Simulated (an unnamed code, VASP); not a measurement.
# Sn2P: VASP beside the unnamed code

```
Sn P
1.0
     6.58790    0.00000    0.00000
     0.00000    6.58790    0.00000
     0.00000    0.00000    3.87104
Sn P
4 2
Direct
  0.29379 0.29379 0.00000
  0.20621 0.79379 0.50000
  0.70621 0.70621 0.00000
  0.79379 0.20621 0.50000
  0.00000 0.00000 0.00000
  0.50000 0.50000 0.50000
```

Alike in both runs: task relaxation of cell and atoms; functional r2SCAN; k mesh 6 × 6 × 10; occupations gaussian, width 0.1 eV; no spin polarisation.

```csv
,VASP,unnamed code
version,VASP 6.6.1,unnamed code
potentials or method,"VASP PAW PBE potentials, release 64 (Sn_d, P)","scalar-relativistic, plane waves, PAW"
plane-wave cutoff (eV),600,500
valence electrons in the cell,66,66
```

|  | VASP | unnamed code | unnamed code less VASP |
| --- | --- | --- | --- |
| gap on the k mesh at the Fermi level, each at its own relaxed structure (eV) | none | none | - |
| relaxed volume (Å³/atom) | 28.02 | 28.01 | -0.003 |
| relaxed length of the cell vector where the two differ most in proportion (Å) | 3.895 | 3.898 | +0.0029 |

VASP's potentials were made for PBE, not for r2SCAN. A gap of «none» marks a metal or a gap that the smearing closes.

Time and hardware:

- unnamed code: 146 s of wall time on 1 thread of an Intel Xeon 6975P-C (Granite Rapids), started by `dft run input.yaml --threads 1 --pin off --max-ram 2560MiB --backend cpu --events-out ev --progress --plain --runs-dir out`.

Each time is that of a single run on a shared host, so it is rough. The unnamed code's time covers its whole relaxation, of 4 steps. The unnamed code was a development build.
